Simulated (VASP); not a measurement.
# GaP (F-43m) in VASP: further runs

The runs below take GaP through single point, with PBE.

Program: VASP 6.6.1. These are calculated values, not measurements. Logs are shortened: lines on timing, memory, paths and dates and some standing lists are left out, and cuts for length are marked.

## 1. The cell of the first run

The structure is cubic, space group F-43m (No. 216). The conventional cell has a = 5.336 Å, b = 5.336 Å, c = 5.336 Å, α = 90.00°, β = 90.00°, γ = 90.00°. Ga (site symmetry -43m) has 4 P at 2.31 Å within 3.1 Å. P (site symmetry -43m) has 4 Ga at 2.31 Å within 3.1 Å.

## 2. Single point, PBE (18.99 Å³/atom)

Input file INCAR:

```
  PREC = Accurate
  ENCUT = 500
  EDIFF = 1E-6
  ISMEAR = 0
  SIGMA = 0.02
  LREAL = False
  LASPH = True
  NELM = 120
  ALGO = Normal
  ISIF = 2
  LWAVE = False
  LCHARG = True
  GGA = PE
  LELF = True
  LVHAR = True
  NBANDS = 16
  GGA_COMPAT = False
```

Input file KPOINTS:

```
Automatic mesh
0
Gamma
  12 12 12
```

Input file POSCAR:

```
GaP
1.0
    0.0000000000      2.6678565202      2.6678565202
    2.6678565202      0.0000000000      2.6678565202
    2.6678565202      2.6678565202      0.0000000000
Ga P
1 1
Direct
    0.0000000000      0.0000000000      0.0000000000
    0.2500000000      0.2500000000      0.2500000000
```

Potentials or basis: VASP PAW PBE potentials, release 64 (Ga_d, P).

The run is started by

```sh
> cat potpaw_PBE.64/Ga_d/POTCAR potpaw_PBE.64/P/POTCAR > POTCAR
> mpirun -np 1 vasp_std > vasp.out
```

OUTCAR:

```text
PREC = Accurate
   ENCUT = 500
   EDIFF = 1E-6
   ISMEAR = 0
   LREAL = False
   LASPH = True
   NELM = 120
   ISIF = 2
   GGA = PE

 ion  position               nearest neighbor table
   1  0.000  0.000  0.000-   2 2.31   2 2.31   2 2.31   2 2.31
   2  0.250  0.250  0.250-   1 2.31   1 2.31   1 2.31   1 2.31

  LATTYP: Found a face centered cubic cell.
 ALAT       =     5.3357130404

  Lattice vectors:

 A1 = (   0.0000000000,   2.6678565202,   2.6678565202)
 A2 = (   2.6678565202,   0.0000000000,   2.6678565202)
 A3 = (   2.6678565202,   2.6678565202,   0.0000000000)

Analysis of symmetry for initial positions (statically):
=====================================================================
 Subroutine PRICEL returns:
 Original cell was already a primitive cell.

 Routine SETGRP: Setting up the symmetry group for a
 face centered cubic supercell.

 Subroutine GETGRP returns: Found 24 space group operations
 (whereof 24 operations were pure point group operations)
 out of a pool of 48 trial point group operations.

The static configuration has the point symmetry T_d .

Analysis of symmetry for dynamics (positions and initial velocities):
=====================================================================
 Subroutine PRICEL returns:
 Original cell was already a primitive cell.

 Routine SETGRP: Setting up the symmetry group for a
 face centered cubic supercell.

 Subroutine GETGRP returns: Found 24 space group operations
 (whereof 24 operations were pure point group operations)
 out of a pool of 48 trial point group operations.

The dynamic configuration has the point symmetry T_d .

 Subroutine INISYM returns: Found 24 space group operations
 (whereof 24 operations are pure point group operations),
 and found     1 'primitive' translations

----------------------------------------------------------------------------------------

                                     Primitive cell

  volume of cell :      37.9767

  direct lattice vectors                    reciprocal lattice vectors
     0.000000000  2.667856520  2.667856520    -0.187416376  0.187416376  0.187416376
     2.667856520  0.000000000  2.667856520     0.187416376 -0.187416376  0.187416376
     2.667856520  2.667856520  0.000000000     0.187416376  0.187416376 -0.187416376

  length of vectors
     3.772918873  3.772918873  3.772918873     0.324614685  0.324614685  0.324614685

  position of ions in fractional coordinates (direct lattice)
     0.000000000  0.000000000  0.000000000
     0.250000000  0.250000000  0.250000000

  ion indices of the primitive-cell ions
   primitive index   ion index
                 1           1
                 2           2

----------------------------------------------------------------------------------------

 KPOINTS: Automatic mesh

Automatic generation of k-mesh.
 Grid dimensions read from file:
 generate k-points for:   12   12   12

 Generating k-lattice:

  Cartesian coordinates                     Fractional coordinates (reciprocal lattice)
    -0.015618031  0.015618031  0.015618031     0.083333333  0.000000000  0.000000000
     0.015618031 -0.015618031  0.015618031     0.000000000  0.083333333  0.000000000
     0.015618031  0.015618031 -0.015618031     0.000000000  0.000000000  0.083333333

  Length of vectors
     0.027051224  0.027051224  0.027051224

  Shift w.r.t. Gamma in fractional coordinates (k-lattice)
     0.000000000  0.000000000  0.000000000

 Subroutine IBZKPT returns following result:
 ===========================================

 Found     72 irreducible k-points:

 Following reciprocal coordinates:
            Coordinates               Weight
  0.000000  0.000000  0.000000      1.000000
  0.083333  0.000000  0.000000      8.000000
  0.166667  0.000000  0.000000      8.000000
  0.250000  0.000000  0.000000      8.000000
  0.333333  0.000000  0.000000      8.000000
  0.416667  0.000000  0.000000      8.000000
[... 16 lines left out ...]
  0.500000  0.166667  0.000000     24.000000
 -0.416667  0.166667  0.000000     24.000000
 [... further k-points ...]
   k-points           NKPTS =     72   k-points in BZ     NKDIM =     72   number of bands    NBANDS=     16
   number of dos      NEDOS =    301   number of ions     NIONS =      2
   total plane-waves  NPLWV =  21952
   dimension x,y,z NGX =    28 NGY =   28 NGZ =   28
   dimension x,y,z NGXF=    56 NGYF=   56 NGZF=   56
   ions per type =               1   1
   NGX,Y,Z   is equivalent  to a cutoff of  12.34, 12.34, 12.34 a.u.
   NGXF,Y,Z  is equivalent  to a cutoff of  24.68, 24.68, 24.68 a.u.
 SYSTEM =  unknown system
   PREC   = accura    normal or accurate (medium, high low for compatibility)
   ISTART =      0    job   : 0-new  1-cont  2-samecut
   ICHARG =      2    charge: 1-file 2-atom 10-const
   ISPIN  =      1    spin polarized calculation?
   LNONCOLLINEAR =      F non collinear calculations
   LSORBIT =      F    spin-orbit coupling
   LASPH  =      T    aspherical Exc in radial PAW
   ENCUT  =  500.0 eV  36.75 Ry    6.06 a.u.   6.88  6.88  6.88*2*pi/ulx,y,z
   NELM   =    120;   NELMIN=  2; NELMDL= -5     # of ELM steps
   EDIFF  = 0.1E-05   stopping-criterion for ELM
   LREAL  =      F    real-space projection
[... 7 lines left out ...]
   TEBEG  =    0.0;   TEEND  =   0.0 temperature during run
   PSTRESS=    0.0 pullay stress
   NELECT =      18.0000    total number of electrons
   NUPDOWN=      -1.0000    fix difference up-down
   EMIN   =  10.00;   EMAX   =-10.00  energy-range for DOS
   EFERMI =   0.00;   METHOD = LEGACY
   ISMEAR =     0;   SIGMA  =   0.02  broadening in eV -4-tet -1-fermi 0-gaus
   EFERMI_NEDOS =   21; number of points for ismear=-14 and -15
   IALGO  =     38    algorithm
   IMIX   =      4    mixing-type and parameters
     AMIX     =   0.40;   BMIX     =  1.00
     AMIX_MAG =   1.60;   BMIX_MAG =  1.00
  volume/ion in A,a.u.               =      18.99       128.14
  Fermi-wavevector in a.u.,A,eV,Ry     =   1.276419  2.412082 22.167224  1.629245
  Thomas-Fermi vector in A             =   2.409076
   LORBIT       =      0    0 simple, 1 ext, 2 COOP (PROOUT), +10 PAW based schemes
   GGA     = PE    functional components
   LHFCALC =     F    Hartree Fock is set to
   AEXX    =    0.0000 exact exchange contribution
   IVDW    =     0    specifies the selected vdW correction
   LEPSILON=     F    determine dielectric tensor
   LRPA    =     F    only Hartree local field effects (RPA)
 non-spin polarized calculation
 Gauss-broadening in eV      SIGMA  =   0.02
  energy-cutoff  :      500.00
  volume of cell :       37.98
 maximum number of plane-waves:       982
   NGX = 13   NGY = 13   NGZ = 13

 number of electron      17.9999984 magnetization

 Free energy of the ion-electron system (eV)
  ---------------------------------------------------
  ext. energy  EPLUGINS =         0.00000000
  ---------------------------------------------------
  free energy    TOTEN  =        -9.03211290 eV

  energy without entropy =       -9.03211290  energy(sigma->0) =       -9.03211290

 E-fermi :   5.4482     XC(G=0): -10.1277

 val. band max:        5.3265257208   @ k =   0.0000   0.0000   0.0000
 cond. band min:       6.8013614660   @ k =   0.4167   0.4167   0.0000
 fundamental gap:      1.4748357452
 Fermi energy:         5.4482208078

 k-point     1 :       0.0000    0.0000    0.0000
  band No.  band energies     occupation
      1      -9.3470      2.00000
      2      -9.3470      2.00000
      3      -9.3470      2.00000
      4      -9.2261      2.00000
      5      -9.2261      2.00000
      6      -7.6648      2.00000
[... 8 lines left out ...]
     15      15.1997      0.00000
     16      15.1997      0.00000

 k-point     2 :       0.0833    0.0000    0.0000
  band No.  band energies     occupation
      1      -9.3560      2.00000
      2      -9.3443      2.00000
      3      -9.3443      2.00000
      4      -9.2262      2.00000
      5      -9.2262      2.00000
      6      -7.5657      2.00000
[... 8 lines left out ...]
     15      14.8198      0.00000
     16      14.8807      0.00000

 k-point     3 :       0.1667    0.0000    0.0000
  band No.  band energies     occupation
      1      -9.3786      2.00000
      2      -9.3374      2.00000
      3      -9.3374      2.00000
      4      -9.2260      2.00000
      5      -9.2260      2.00000
      6      -7.2762      2.00000
[... 8 lines left out ...]
     15      14.3340      0.00000
     16      15.6592      0.00000

 k-point     4 :       0.2500    0.0000    0.0000
  band No.  band energies     occupation
      1      -9.4059      2.00000
      2      -9.3289      2.00000
      3      -9.3289      2.00000
      4      -9.2246      2.00000
      5      -9.2246      2.00000
      6      -6.8188      2.00000
[... 8 lines left out ...]
     15      14.3609      0.00000
     16      15.4318      0.00000

 k-point     5 :       0.3333    0.0000    0.0000
  band No.  band energies     occupation
      1      -9.4304      2.00000
      2      -9.3220      2.00000
      3      -9.3220      2.00000
      4      -9.2216      2.00000
      5      -9.2216      2.00000
      6      -6.2403      2.00000
[... 8 lines left out ...]
     15      15.0827      0.00000
     16      15.2543      0.00000

 k-point     6 :       0.4167    0.0000    0.0000
  band No.  band energies     occupation
      1      -9.4471      2.00000
      2      -9.3180      2.00000
      3      -9.3180      2.00000
      4      -9.2183      2.00000
      5      -9.2183      2.00000
      6      -5.6608      2.00000
[... 8 lines left out ...]
     15      16.2873      0.00000
     16      16.2873      0.00000
[... 267 lines left out ...]
 k-point    21 :       0.3333    0.1667    0.0000
  band No.  band energies     occupation
      1      -9.4337      2.00000
      2      -9.3143      2.00000
      3      -9.3100      2.00000
      4      -9.2405      2.00000
      5      -9.2138      2.00000
      6      -6.3197      2.00000
[... 8 lines left out ...]
     15      16.1994      0.00000
     16      17.2514      0.00000

 k-point    22 :       0.4167    0.1667    0.0000
  band No.  band energies     occupation
      1      -9.4479      2.00000
      2      -9.3114      2.00000
      3      -9.3047      2.00000
      4      -9.2374      2.00000
      5      -9.2125      2.00000
      6      -5.7384      2.00000
[... 8 lines left out ...]
     15      17.0851      0.00000
     16      17.2275      0.00000

 k-point    23 :       0.5000    0.1667    0.0000
  band No.  band energies     occupation
      1      -9.4555      2.00000
      2      -9.3108      2.00000
      3      -9.3029      2.00000
      4      -9.2316      2.00000
      5      -9.2141      2.00000
      6      -5.2341      2.00000
[... 8 lines left out ...]
     15      17.2382      0.00000
     16      18.0063      0.00000

 k-point    24 :      -0.4167    0.1667    0.0000
  band No.  band energies     occupation
      1      -9.4551      2.00000
      2      -9.3115      2.00000
      3      -9.3042      2.00000
      4      -9.2260      2.00000
      5      -9.2188      2.00000
      6      -5.1446      2.00000
[... 8 lines left out ...]
     15      15.8450      0.00000
     16      17.6271      0.00000

 [... further k-points ...]

------------------------ aborting loop because EDIFF is reached ----------------------------------------

  FORCE on cell =-STRESS in cart. coord.  units (eV):
  Direction    XX          YY          ZZ          XY          YZ          ZX
  --------------------------------------------------------------------------------------
  -------------------------------------------------------------------------------------
  Total        2.0885228      2.0885228      2.0885228     -0.0000000      0.0000000      0.0000000
  in kB       88.1114586     88.1114586     88.1114586     -0.0000000      0.0000000      0.0000000
  external PRESSURE =      88.1114586 kB  Pullay stress =       0.0000000 kB

 VOLUME and BASIS-vectors are now :
 -----------------------------------------------------------------------------
  energy-cutoff  :      500.00
  volume of cell :       37.98
      direct lattice vectors                 reciprocal lattice vectors
     0.000000000  2.667856520  2.667856520    -0.187416376  0.187416376  0.187416376
     2.667856520  0.000000000  2.667856520     0.187416376 -0.187416376  0.187416376
     2.667856520  2.667856520  0.000000000     0.187416376  0.187416376 -0.187416376

 POSITION                                       TOTAL-FORCE (eV/Angst)
 -----------------------------------------------------------------------------------
      0.00000      0.00000      0.00000        -0.000000     -0.000000     -0.000000
      1.33393      1.33393      1.33393         0.000000      0.000000      0.000000
 -----------------------------------------------------------------------------------
    total drift:                                0.000001      0.000001      0.000001

  FREE ENERGIE OF THE ION-ELECTRON SYSTEM (eV)
  ---------------------------------------------------
  free  energy   TOTEN  =        -9.0321129039 eV

  energy  without entropy=       -9.0321129039  energy(sigma->0) =       -9.03211290
```

Wall time 30 s (1 thread of Intel Xeon 8259CL, shared host); peak memory 0.18 GiB.

What came out:

```
Free energy            : -9.0321 eV
Pressure               : 8.8 GPa
Band gap on the k mesh : 1.47 eV (least direct gap 2.36 eV)
```

Caveat: the cell stands under pressure.

## 3. Single point, PBE (19.61 Å³/atom)

This run uses another cell than the first one, of 19.61 Å³/atom.

Input file INCAR:

```
SYSTEM = GaP
  ALGO = Normal
  EDIFF = 1E-6
  ENCUT = 500
  GGA = PE
  GGA_COMPAT = .FALSE.
  ISIF = 2
  ISMEAR = 0
  LASPH = .TRUE.
  LCHARG = .FALSE.
  LREAL = .FALSE.
  LWAVE = .FALSE.
  NBANDS = 16
  NELM = 120
  PREC = Accurate
  SIGMA = 0.02
```

Input file KPOINTS:

```
k-points
0
G
  12 12 12
  0 0 0
```

Input file POSCAR:

```
GaP
1.0
    0.0000000000      2.6968572326      2.6968572326
    2.6968572326      0.0000000000      2.6968572326
    2.6968572326      2.6968572326      0.0000000000
Ga P
1 1
Direct
    0.0000000000      0.0000000000      0.0000000000
    0.2500000000      0.2500000000      0.2500000000
```

Potentials or basis: VASP PAW PBE potentials, release 64 (Ga_d, P).

The run is started by

```sh
> cat potpaw_PBE.64/Ga_d/POTCAR potpaw_PBE.64/P/POTCAR > POTCAR
> mpirun -np 1 vasp_std > vasp.out
```

Run time: 29 s. Hardware: 1 thread of Intel Xeon 8259CL, shared host; peak memory 0.18 GiB.

It converged, with:

```yaml
Free_energy: -9.0877 eV
Pressure: 5.4 GPa
Band_gap_on_the_k_mesh: 1.54 eV (least direct gap 2.09 eV)
```

Levels at points of the mesh, in eV from the valence-band top:
```
           k point  band 5  band 6  band 7  band 8  band 9  band 10  band 11  band 12  band 13  band 14
(0.00, 0.00, 0.00)  -14.50  -12.73    0.00    0.00    0.00     2.09     3.88     3.88     3.88     8.94
(0.50, 0.00, 0.00)  -14.49  -10.56   -6.81   -1.16   -1.16     1.77     4.71     4.71     8.34    11.12
(0.50, 0.50, 0.00)  -14.47   -9.62   -6.90   -2.79   -2.79     1.59     1.79    10.83    10.83    11.49
```

Caveat: the cell stands under pressure. A k mesh can miss the band edges.
